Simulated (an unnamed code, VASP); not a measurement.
**SnS in VASP and in the unnamed code**

```
CELL_PARAMETERS angstrom
3.95383 0.00000 0.00000
0.00000 10.97638 0.00000
0.00000 0.00000 24.27946
ATOMIC_POSITIONS crystal
Sn 0.25000 0.86991 0.33983
Sn 0.75000 0.13589 0.33990
Sn 0.75000 0.62143 0.41068
Sn 0.25000 0.38083 0.41363
Sn 0.25000 0.87574 0.50007
Sn 0.75000 0.12427 0.49993
Sn 0.75000 0.61917 0.58637
Sn 0.25000 0.37858 0.58933
Sn 0.25000 0.86411 0.66010
Sn 0.75000 0.13009 0.66017
S 0.25000 0.64666 0.33698
S 0.75000 0.35853 0.33896
S 0.75000 0.86692 0.41347
S 0.25000 0.13545 0.41380
S 0.25000 0.65300 0.49943
S 0.75000 0.34700 0.50057
S 0.75000 0.86455 0.58620
S 0.25000 0.13308 0.58653
S 0.25000 0.64147 0.66104
S 0.75000 0.35334 0.66302
```

Alike in both runs: functional LDA; k mesh 7 × 3 × 1; occupations gaussian, width 0.05 eV; no spin polarisation.

The unnamed code relaxed the structure, and its values are those at the end. VASP's run is a single point on that final structure, the one shown.

|  | VASP | unnamed code |
| --- | --- | --- |
| version | VASP 6.6.1 | unnamed code |
| potentials or method | VASP PAW LDA potentials, release 64 (Sn_d, S) | scalar-relativistic, plane waves, PAW |
| plane-wave cutoff (eV) | 400 | 420 |
| valence electrons in the cell | 200 | 200 |

```csv
,VASP,unnamed code,unnamed code less VASP
gap on the k mesh at the Fermi level (eV),0.60,0.63,+0.027
least direct gap on the mesh (eV),0.60,0.63,+0.027
rms of the force components (eV/Å),0.008,0.003,-0.0048
```

LDA's correlation is that of Perdew and Zunger in VASP and of Perdew and Wang (1992) in the unnamed code. The unnamed code's warnings: xc potential rough in thin density.

Cost of the runs:

|  | VASP | unnamed code |
| --- | --- | --- |
| wall time | not given | 12 min |
| run on | 1 core | 2 threads |
| processor | Intel Xeon 6975P-C (Granite Rapids) | Intel Xeon at 2.7 GHz |
| launch command | `mpirun -np 1 vasp_std > vasp.out` | `dft run input.yaml --threads 2 --pin off --max-ram 5120MiB --backend cpu --events-out ev --progress --plain --runs-dir out` |

Each run was timed once on a host shared with other jobs, which can slow it. The unnamed code's time covers its whole relaxation, of 9 steps. The unnamed code was a development build. These times show the scale of the cost.
